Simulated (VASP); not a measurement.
**HgP: relaxation of shape and atoms at fixed volume with PBEsol**

Crystal: HgP.

```
Hg P
1.0
     3.65113    0.00000    0.00000
    -1.82556    3.16197    0.00000
     0.00000    0.00000    6.80947
Hg P
2 2
Direct
  0.00000 0.00000 0.00000
  0.00000 0.00000 0.50000
  0.33333 0.66667 0.25000
  0.66667 0.33333 0.75000
```

* Program: VASP 6.6.1
* Task: relaxation of shape and atoms at fixed volume
* Functional: PBEsol
* Potentials or basis: VASP PAW PBE potentials, release 64 (Hg, P)
* Cutoff: 600 eV
* k mesh: 10 × 10 × 6
* Occupations: gaussian, width 0.05 eV
* Spin: no spin polarisation
* Dipole correction: no
* Further INCAR settings: ALGO = Normal; EDIFF = 1e-07; IBRION = 2; EDIFFG = -0.01; NSW = 60; ISIF = 4

```
Energy gained by relaxing : 0.2 meV/atom
Ionic steps               : 3
Pressure after relaxing   : 2.4 GPa
Band gap on the k mesh    : zero (bands 17 and 18 overlap by 2.94 eV)
```

The path:
| step | energy change (eV) | largest force (eV/Å) | pressure (GPa) | volume (Å³) |
| --- | --- | --- | --- | --- |
| 1 | 0.0000 | 0.0000 | 2.52 | 78.61 |
| 2 | -0.0003 | 0.0000 | 2.51 | 78.61 |
| 3 | -0.0008 | 0.0000 | 2.42 | 78.61 |

Final structure:
```cif
data_structure
_symmetry_space_group_name_H-M 'P 1'
_symmetry_Int_Tables_number 1
_cell_length_a 3.6390
_cell_length_b 3.6390
_cell_length_c 6.8547
_cell_angle_alpha 90.000
_cell_angle_beta 90.000
_cell_angle_gamma 120.000
_cell_volume 78.61
loop_
_atom_site_label
_atom_site_type_symbol
_atom_site_fract_x
_atom_site_fract_y
_atom_site_fract_z
_atom_site_occupancy
Hg1 Hg 0.00000 0.00000 0.00000 1
Hg2 Hg 0.00000 0.00000 0.50000 1
P1 P 0.33333 0.66667 0.25000 1
P2 P 0.66667 0.33333 0.75000 1
```

Levels at points of the mesh, in eV from the Fermi level:
```tsv
k point	band 15	band 16	band 17	band 18	band 19	band 20
(0.00, 0.00, 0.00)	0.39	0.39	0.82	1.86	1.86	4.26
(0.50, 0.00, 0.00)	-3.49	-2.67	-1.45	1.53	2.69	3.44
(0.00, 0.00, 0.50)	1.13	1.13	1.13	1.13	4.14	4.14
(0.50, 0.00, 0.50)	-0.51	-0.51	-0.23	-0.23	0.42	0.42
```

Run time: 120 s on 1 thread of Intel(R) Xeon(R) Platinum 8488C (Sapphire Rapids), on a shared host, peak memory 0.27 GiB.

Caveat: the PAW data sets were made with another functional, which shifts forces and pressure a little; spin-orbit coupling is left out, which moves the levels of the heavy elements.
